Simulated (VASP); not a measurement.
Crystal: V.

```
CELL_PARAMETERS angstrom
-1.51294 1.51294 1.51294
1.51294 -1.51294 1.51294
1.51294 1.51294 -1.51294
ATOMIC_POSITIONS crystal
V 0.00000 0.00000 0.00000
```

```yaml
Program: VASP 6.6.1
Task: relaxation of cell and atoms
Functional: PBE
Dispersion: D3(BJ)
Potentials_or_basis: VASP PAW PBE potentials, release 64 (V_sv)
Cutoff: 500 eV
k_mesh: 10 × 10 × 10
Occupations: gaussian, width 0.1 eV
Spin: no spin polarisation
```

At the start: pressure -12.1 GPa; volume 13.85 Å³/atom.

Problem. How do energy, volume and symmetry change on relaxing?

Solution. Over 3 steps the energy falls by 35.9 meV/atom and the volume is 12.97 Å³/atom (-6.4 %); space group Im-3m (No. 229, to 0.1 Å) before and after.

The path:
```csv
step,energy change (eV),largest force (eV/Å),pressure (GPa),volume (Å³)
1,0.0000,0.0000,-12.08,13.85
2,0.0286,0.0000,20.08,11.86
3,-0.0359,0.0000,-0.30,12.97
```

Final structure:
```yaml
crystal:
  lattice:
    - [-1.48006, 1.48006, 1.48006]
    - [1.48006, -1.48006, 1.48006]
    - [1.48006, 1.48006, -1.48006]
  atoms:
    - { symbol: V, position: [0.00000, 0.00000, 0.00000] }
```

The PBE+D3(BJ) cell relaxation behind this needed 22 s of wall time on one MPI rank of Intel Xeon 8481C. Launch command: `mpirun -np 1 vasp_std > vasp.out`. The host was shared with other jobs, which can slow a run.
